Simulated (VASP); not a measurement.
Wanted: the native input for a VASP 6.6.1 run.

```
Task                   : single point
Functional             : LDA
Potentials or basis    : VASP PAW LDA potentials, release 64 (Zr_sv, O)
Cutoff                 : 600 eV
k mesh                 : 4 × 8 × 4
Occupations            : gaussian, width 0.05 eV
Spin                   : no spin polarisation
Dipole correction      : no
Further INCAR settings : ALGO = Normal; EDIFF = 1e-06; NBANDS = 60
```

The structure of ZrO2 lies in POSCAR:

```
ZrO2
1.0
    5.5906212162      0.0000000000      0.0000000000
    0.0000000000      3.3264831734      0.0000000000
    0.0000000000      0.0000000000      6.5081088886
Zr O
4 8
Direct
    0.7543755766      0.2500000000      0.1131268323
    0.2456244234      0.7500000000      0.8868731677
    0.2543755766      0.2500000000      0.3868731677
    0.7456244234      0.7500000000      0.6131268323
    0.9743363865      0.7500000000      0.3377933686
    0.0256636135      0.2500000000      0.6622066314
    0.4743363865      0.7500000000      0.1622066314
    0.5256636135      0.2500000000      0.8377933686
    0.8594699110      0.7500000000      0.9463265368
    0.1405300890      0.2500000000      0.0536734632
    0.3594699110      0.7500000000      0.5536734632
    0.6405300890      0.2500000000      0.4463265368
```

The input as run:

INCAR

```
  PREC = Accurate
  ENCUT = 600
  EDIFF = 1E-6
  ISMEAR = 0
  SIGMA = 0.05
  LREAL = False
  LASPH = True
  NELM = 120
  ALGO = Normal
  ISIF = 2
  LWAVE = False
  LCHARG = False
  NBANDS = 60
  GGA_COMPAT = False
```

KPOINTS

```
regular mesh
0
Gamma
  4 8 4
```

Potentials or basis: VASP PAW LDA potentials, release 64 (Zr_sv, O).

Launch:

```bash
$ cat potpaw_LDA.64/Zr_sv/POTCAR potpaw_LDA.64/O/POTCAR > POTCAR
$ mpirun -np 1 vasp_std > vasp.out
```

Results of the run:

The pressure is -8.2 GPa and the largest force is 1.793 eV/Å. The band gap on the k mesh is 2.98 eV, direct.

Caveat: forces of over 1 eV/Å act on the atoms, so gaps and moduli don't describe the material at rest.

It took 7.5 min on 1 thread of Intel Xeon 6975P-C, on a shared host, peak memory 0.4 GiB.
